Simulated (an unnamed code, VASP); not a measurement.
**HfBeC2N in VASP and in the unnamed code**

INCAR

```
SYSTEM = HfBeC2N
PREC = Accurate
ENCUT = 600
EDIFF = 1E-6
ISMEAR = 0
SIGMA = 0.1
LREAL = .False.
LASPH = .True.
NELM = 80
ALGO = Normal
ISIF = 3
LWAVE = .False.
LCHARG = .False.
GGA = PE
IBRION = 2
NSW = 100
EDIFFG = -0.01
```

The input KPOINTS:

```
regular mesh
0
Gamma
  12 12 10
  0 0 0
```

POSCAR

```
HfBeC2N
1.0
    3.4360775020      0.0000000000      0.0000000000
    0.0000000000      3.4360775020      0.0000000000
    0.0000000000      0.0000000000      3.8373516122
Hf Be C N
1 1 2 1
Direct
    0.5000000000      0.5000000000      0.5000000000
    0.0000000000      0.0000000000      0.0000000000
    0.5000000000      0.0000000000      0.0000000000
    0.0000000000      0.5000000000      0.0000000000
    0.0000000000      0.0000000000      0.5000000000
```

Input for the unnamed code:

```yaml
crystal:
  lattice:
    - [3.436077502, 0.0, 0.0]
    - [0.0, 3.436077502, 0.0]
    - [0.0, 0.0, 3.8373516122]
  atoms:
    - { symbol: Hf, position: [0.5, 0.5, 0.5] }
    - { symbol: Be, position: [0.0, 0.0, 0.0] }
    - { symbol: C, position: [0.5, 0.0, 0.0] }
    - { symbol: C, position: [0.0, 0.5, 0.0] }
    - { symbol: "N", position: [0.0, 0.0, 0.5] }
basis:
  ecutwfc: 420
kpoints:
  mp_grid: { grid: [12, 12, 10] }
hamiltonian:
  xc: pbe
scf:
  occupations: { method: gaussian, width: 0.1 }
output:
  forces: true
  stress: true
  eigenvalues: true
relax:
  adjacent_minimum: "off"
  f_tol: 0.01
  max_steps: 80
  cell: { stress_tol: 0.05 }
```

Alike in both runs: task relaxation of cell and atoms; functional PBE; k mesh 12 × 12 × 10; occupations gaussian, width 0.1 eV; no spin polarisation.

|  | VASP | unnamed code |
| --- | --- | --- |
| version | VASP 6.6.1 | unnamed code |
| potentials or method | VASP PAW PBE potentials, release 64 (Hf_pv, Be, C, N) | scalar-relativistic, plane waves, PAW |
| plane-wave cutoff (eV) | 600 | 420 |
| valence electrons in the cell | 25 | 41 |

|  | VASP | unnamed code | unnamed code less VASP |
| --- | --- | --- | --- |
| gap on the k mesh at the Fermi level, each at its own relaxed structure (eV) | none | none | - |
| relaxed volume (Å³/atom) | 9.33 | 9.42 | +0.090 |
| relaxed length of the cell vector where the two differ most in proportion (Å) | 4.330 | 4.360 | +0.0301 |

A gap of «none» marks a metal or a gap that the smearing closes. VASP's potentials hold 25 valence electrons a cell and the unnamed code's 41, so a difference there can come from the potentials and not from the codes.

Spin-orbit coupling is off throughout.

Run times:

|  | VASP | unnamed code |
| --- | --- | --- |
| wall time | not given | 122 s |
| run on | 1 core | 1 thread |
| processor | Intel Xeon 6975P-C (Granite Rapids) | Intel Xeon Platinum 8488C (Sapphire Rapids) |
| launch command | `mpirun -np 1 vasp_std > vasp.out` | `dft run input.yaml --threads 1 --pin off --max-ram 2048MiB --backend cpu --events-out ev --progress --plain --runs-dir out` |

Each time is that of a single run on a host shared with other jobs, which can slow it. The unnamed code's time covers its whole relaxation, of 15 steps. The unnamed code was a development build.
